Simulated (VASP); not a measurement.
# PbS (Fm-3m) in VASP: a series of runs

The runs below take PbS through relaxation of cell and atoms, single point, with LDA.

All numbers are computed with VASP 6.6.1; they aren't measurements. Logs are shortened: lines on timing, memory, paths and dates and some standing lists are left out, and cuts for length are marked.

## (1) The cell of the first run

The structure is cubic, space group Fm-3m (No. 225). Conventional cell: a = 5.931 Å, b = 5.931 Å, c = 5.931 Å, α = 90.00°, β = 90.00°, γ = 90.00°. Within 3.9 Å of Pb (site symmetry m-3m) lie 6 S at 2.97 Å. Within 3.9 Å of S (site symmetry m-3m) lie 6 Pb at 2.97 Å.

## (2) Relaxation of cell and atoms, LDA

INCAR reads:

```
SYSTEM = PbS
  PREC = Accurate
  ENCUT = 500
  EDIFF = 1E-7
  ISMEAR = 0
  SIGMA = 0.02
  LREAL = .FALSE.
  LASPH = .TRUE.
  NELM = 120
  ALGO = Normal
  ISIF = 3
  LWAVE = .FALSE.
  LCHARG = .FALSE.
  GGA = CA
  IBRION = 2
  NSW = 80
  EDIFFG = -0.01
  GGA_COMPAT = .FALSE.
  NELMIN = 4
```

KPOINTS reads:

```
Automatic mesh
0
G
  10 10 10
  0 0 0
```

POSCAR reads:

```
PbS
1.0
    0.0000000000      2.9657500000      2.9657500000
    2.9657500000      0.0000000000      2.9657500000
    2.9657500000      2.9657500000      0.0000000000
Pb S
1 1
Direct
    0.0000000000      0.0000000000      0.0000000000
    0.5000000000      0.5000000000      0.5000000000
```

Potentials or basis: VASP PAW LDA potentials, release 64 (Pb_d, S).

Command:

```console
$ cat potpaw_LDA.64/Pb_d/POTCAR potpaw_LDA.64/S/POTCAR > POTCAR
$ mpirun -np 1 vasp_std > vasp.out
```

OUTCAR:

```text
SYSTEM = PbS
   PREC = Accurate
   ENCUT = 500
   EDIFF = 1E-7
   ISMEAR = 0
   LREAL = .FALSE.
   LASPH = .TRUE.
   NELM = 120
   ISIF = 3
   GGA = CA
   IBRION = 2
   NSW = 80
   EDIFFG = -0.01
   NELMIN = 4

 ion  position               nearest neighbor table
   1  0.000  0.000  0.000-   2 2.97   2 2.97   2 2.97   2 2.97   2 2.97   2 2.97
   2  0.500  0.500  0.500-   1 2.97   1 2.97   1 2.97   1 2.97   1 2.97   1 2.97

  LATTYP: Found a face centered cubic cell.
 ALAT       =     5.9315000000

  Lattice vectors:

 A1 = (   0.0000000000,   2.9657500000,   2.9657500000)
 A2 = (   2.9657500000,   0.0000000000,   2.9657500000)
 A3 = (   2.9657500000,   2.9657500000,   0.0000000000)

Analysis of symmetry for initial positions (statically):
=====================================================================
 Subroutine PRICEL returns:
 Original cell was already a primitive cell.

 Routine SETGRP: Setting up the symmetry group for a
 face centered cubic supercell.

 Subroutine GETGRP returns: Found 48 space group operations
 (whereof 48 operations were pure point group operations)
 out of a pool of 48 trial point group operations.

The static configuration has the point symmetry O_h .

Analysis of symmetry for dynamics (positions and initial velocities):
=====================================================================
 Subroutine PRICEL returns:
 Original cell was already a primitive cell.

 Routine SETGRP: Setting up the symmetry group for a
 face centered cubic supercell.

 Subroutine GETGRP returns: Found 48 space group operations
 (whereof 48 operations were pure point group operations)
 out of a pool of 48 trial point group operations.

The dynamic configuration has the point symmetry O_h .

 Subroutine INISYM returns: Found 48 space group operations
 (whereof 48 operations are pure point group operations),
 and found     1 'primitive' translations

----------------------------------------------------------------------------------------

                                     Primitive cell

  volume of cell :      52.1715

  direct lattice vectors                    reciprocal lattice vectors
     0.000000000  2.965750000  2.965750000    -0.168591419  0.168591419  0.168591419
     2.965750000  0.000000000  2.965750000     0.168591419 -0.168591419  0.168591419
     2.965750000  2.965750000  0.000000000     0.168591419  0.168591419 -0.168591419

  length of vectors
[... 104 lines left out ...]
  Fermi-wavevector in a.u.,A,eV,Ry     =   1.189251  2.247359 19.242973  1.414319
  Thomas-Fermi vector in A             =   2.325363
   LORBIT       =      0    0 simple, 1 ext, 2 COOP (PROOUT), +10 PAW based schemes
   GGA     = CA    functional components
   LHFCALC =     F    Hartree Fock is set to
   AEXX    =    0.0000 exact exchange contribution
   IVDW    =     0    specifies the selected vdW correction
   LEPSILON=     F    determine dielectric tensor
   LRPA    =     F    only Hartree local field effects (RPA)
 conjugate gradient relaxation of ions
 non-spin polarized calculation
 Gauss-broadening in eV      SIGMA  =   0.02
  energy-cutoff  :      500.00
  volume of cell :       52.17
 maximum number of plane-waves:      1363
   NGX = 15   NGY = 15   NGZ = 15

--------------------------------------- Ionic step        1  -------------------------------------------

 number of electron      19.9999998 magnetization

 Free energy of the ion-electron system (eV)
  ---------------------------------------------------
  ext. energy  EPLUGINS =         0.00000000
  ---------------------------------------------------
  free energy    TOTEN  =        -9.98149390 eV

  energy without entropy =       -9.98149390  energy(sigma->0) =       -9.98149390

------------------------ aborting loop because EDIFF is reached ----------------------------------------

  FORCE on cell =-STRESS in cart. coord.  units (eV):
  Direction    XX          YY          ZZ          XY          YZ          ZX
  --------------------------------------------------------------------------------------
  -------------------------------------------------------------------------------------
  Total       -0.8255008     -0.8255008     -0.8255008      0.0000000      0.0000000     -0.0000000
  in kB      -25.3509646    -25.3509646    -25.3509646      0.0000000      0.0000000     -0.0000000
  external PRESSURE =     -25.3509646 kB  Pullay stress =       0.0000000 kB
[... 59 lines left out ...]
--------------------------------------- Ionic step        3  -------------------------------------------

 number of electron      19.9999997 magnetization

 Free energy of the ion-electron system (eV)
  ---------------------------------------------------
  ext. energy  EPLUGINS =         0.00000000
  ---------------------------------------------------
  free energy    TOTEN  =        -9.99925051 eV

  energy without entropy =       -9.99922033  energy(sigma->0) =       -9.99923542

 E-fermi :   6.2537     XC(G=0): -10.2257

 val. band max:        6.2327268525   @ k =   0.5000   0.0000   0.0000
 cond. band min:       6.2745952887   @ k =   0.5000   0.0000   0.0000
 fundamental gap:      0.0418684362
 Fermi energy:         6.2536610705

 k-point     1 :       0.0000    0.0000    0.0000
  band No.  band energies     occupation
      1     -10.6795      2.00000
      2     -10.6795      2.00000
      3     -10.6795      2.00000
      4     -10.6718      2.00000
      5     -10.6718      2.00000
      6      -7.7919      2.00000
      7       0.1770      2.00000
      8       3.7997      2.00000
      9       3.7997      2.00000
     10       3.7997      2.00000
     11      11.3740      0.00000
     12      11.3740      0.00000
     13      11.3740      0.00000
     14      12.7139      0.00000
[... 377 lines left out ...]
      1     -10.8051      2.00000
      2     -10.7005      2.00000
      3     -10.6535      2.00000
      4     -10.6240      2.00000
      5     -10.6194      2.00000
      6      -6.3786      2.00000
      7      -1.6042      2.00000
      8       2.2741      2.00000
      9       2.7789      2.00000
     10       3.0038      2.00000
     11       9.8279      0.00000
     12      10.2073      0.00000
     13      11.0902      0.00000
     14      11.5453      0.00000

 [... further k-points ...]

------------------------ aborting loop because EDIFF is reached ----------------------------------------

  FORCE on cell =-STRESS in cart. coord.  units (eV):
  Direction    XX          YY          ZZ          XY          YZ          ZX
  --------------------------------------------------------------------------------------
  -------------------------------------------------------------------------------------
  Total        0.0037715      0.0037715      0.0037715      0.0000000     -0.0000000     -0.0000000
  in kB        0.1208892      0.1208892      0.1208892      0.0000000     -0.0000000     -0.0000000
  external PRESSURE =       0.1208892 kB  Pullay stress =       0.0000000 kB
[... 17 lines left out ...]
  FREE ENERGIE OF THE ION-ELECTRON SYSTEM (eV)
  ---------------------------------------------------
  free  energy   TOTEN  =        -9.9992505084 eV

  energy  without entropy=       -9.9992203277  energy(sigma->0) =       -9.99923542

 reached required accuracy - stopping structural energy minimisation
```

OSZICAR:

```text
N       E                     dE             d eps       ncg     rms          rms(c)
DAV:   1     0.155794902442E+03    0.15579E+03   -0.96932E+03  1328   0.147E+03
DAV:   2     0.269246654256E+01   -0.15310E+03   -0.14927E+03  1370   0.355E+02
DAV:   3    -0.101066888386E+02   -0.12799E+02   -0.12482E+02  1782   0.104E+02
[... 26 lines left out ...]
DAV:   4    -0.999924482170E+01   -0.34917E-04   -0.81700E-04  1374   0.275E-01    0.501E-02
DAV:   5    -0.999925048829E+01   -0.56666E-05   -0.85892E-05  1766   0.118E-01    0.212E-02
DAV:   6    -0.999925103389E+01   -0.54560E-06   -0.13104E-05  1456   0.503E-02    0.435E-03
DAV:   7    -0.999925053140E+01    0.50249E-06   -0.16946E-06  1406   0.206E-02    0.166E-03
DAV:   8    -0.999925050843E+01    0.22973E-07   -0.12530E-07  1018   0.536E-03
   3 F= -.99992505E+01 E0= -.99992354E+01  d E =-.177566E-01
```

CONTCAR:

```text
PbS
   1.00000000000000
     0.0000000000000000    2.9237129501301640    2.9237129501301640
     2.9237129501301640    0.0000000000000000    2.9237129501301640
     2.9237129501301640    2.9237129501301640   -0.0000000000000000
  Pb              S
     1     1
Direct
     0.0000000000000000    0.0000000000000000    0.0000000000000000
     0.5000000000000000    0.5000000000000000    0.5000000000000000

  0.00000000E+00  0.00000000E+00  0.00000000E+00
  0.00000000E+00  0.00000000E+00  0.00000000E+00
```

Run time: 26 s. Hardware: 1 thread of Intel Xeon (Emerald Rapids), shared host; peak memory 0.18 GiB.

Results:

```
Free energy                           : -9.9993 eV
Relaxed volume                        : 24.99 Å³/atom
Relaxed cell                          : a = 4.135 Å, b = 4.135 Å, c = 4.135 Å, α = 60.00°, β = 60.00°, γ = 60.00°
Space group after relaxing (to 0.1 Å) : Fm-3m (No. 225)
Energy gained by relaxing             : 8.9 meV/atom
Ionic steps                           : 3
Pressure after relaxing               : 0.0 GPa
Band gap on the k mesh                : 0.04 eV
```

The path:
```
step  energy change (eV)  largest force (eV/Å)  pressure (GPa)  volume (Å³)
   1              0.0000                0.0000           -2.54        52.17
   2             -0.0147                0.0000            1.12        49.12
   3             -0.0178                0.0000            0.01        49.98
```

Final structure:
```xyz
2
Lattice="0.0000 2.9237 2.9237 2.9237 0.0000 2.9237 2.9237 2.9237 0.0000" Properties=species:S:1:pos:R:3 pbc="T T T"
Pb    0.0000    0.0000    0.0000
S     2.9237    2.9237    2.9237
```

Levels at points of the mesh, in eV from the valence-band top:
| k point | band 6 | band 7 | band 8 | band 9 | band 10 | band 11 | band 12 | band 13 | band 14 |
| --- | --- | --- | --- | --- | --- | --- | --- | --- | --- |
| (0.00, 0.00, 0.00) | -14.02 | -6.06 | -2.43 | -2.43 | -2.43 | 5.14 | 5.14 | 5.14 | 6.48 |
| (0.50, 0.00, 0.00) | -12.62 | -9.25 | -1.99 | -1.99 | 0.00 | 0.04 | 1.68 | 1.68 | 8.47 |
| (0.50, 0.50, 0.00) | -12.11 | -7.40 | -5.69 | -3.80 | -3.80 | 3.48 | 5.55 | 5.67 | 5.67 |

Caveat: spin-orbit coupling is left out, which moves the levels of the heavy elements.

## (3) Single point, LDA

This run uses another cell than the first one, of 24.98 Å³/atom.

INCAR reads:

```
SYSTEM = PbS
ALGO = Normal ; EDIFF = 1E-6
ENCUT = 500 ; GGA_COMPAT = .False.
ISIF = 2 ; ISMEAR = 0
LASPH = .True. ; LCHARG = .True.
LELF = .True. ; LREAL = .False.
LVHAR = .True. ; LWAVE = .False.
NBANDS = 17 ; NELM = 120
PREC = Accurate ; SIGMA = 0.02
```

KPOINTS reads:

```
k-points
0
Gamma
  10 10 10
  0 0 0
```

POSCAR reads:

```
PbS
1.0
    0.0000000000      2.9230551016      2.9230551016
    2.9230551016      0.0000000000      2.9230551016
    2.9230551016      2.9230551016      0.0000000000
Pb S
1 1
Direct
    0.0000000000      0.0000000000      0.0000000000
    0.5000000000      0.5000000000      0.5000000000
```

Potentials or basis: VASP PAW LDA potentials, release 64 (Pb_d, S).

Command:

```console
$ cat potpaw_LDA.64/Pb_d/POTCAR potpaw_LDA.64/S/POTCAR > POTCAR
$ mpirun -np 1 vasp_std > vasp.out
```

Run time: 43 s. Hardware: 1 thread of Intel Xeon (Emerald Rapids), shared host; peak memory 0.17 GiB.

It converged, with:

| Quantity | Value |
| --- | --- |
| Free energy | -9.9983 eV |
| Pressure | 0.0 GPa |
| Band gap on the k mesh | 0.04 eV |

Levels at points of the mesh, in eV from the valence-band top:
```tsv
k point	band 6	band 7	band 8	band 9	band 10	band 11	band 12	band 13	band 14	band 15
(0.00, 0.00, 0.00)	-14.03	-6.06	-2.44	-2.44	-2.44	5.14	5.14	5.14	6.48	6.48
(0.50, 0.00, 0.00)	-12.63	-9.25	-1.99	-1.99	0.00	0.04	1.68	1.68	8.47	9.96
(0.50, 0.50, 0.00)	-12.11	-7.41	-5.70	-3.81	-3.81	3.48	5.55	5.67	5.67	11.17
```

Caveat: spin-orbit coupling is left out, which moves the levels of the heavy elements.
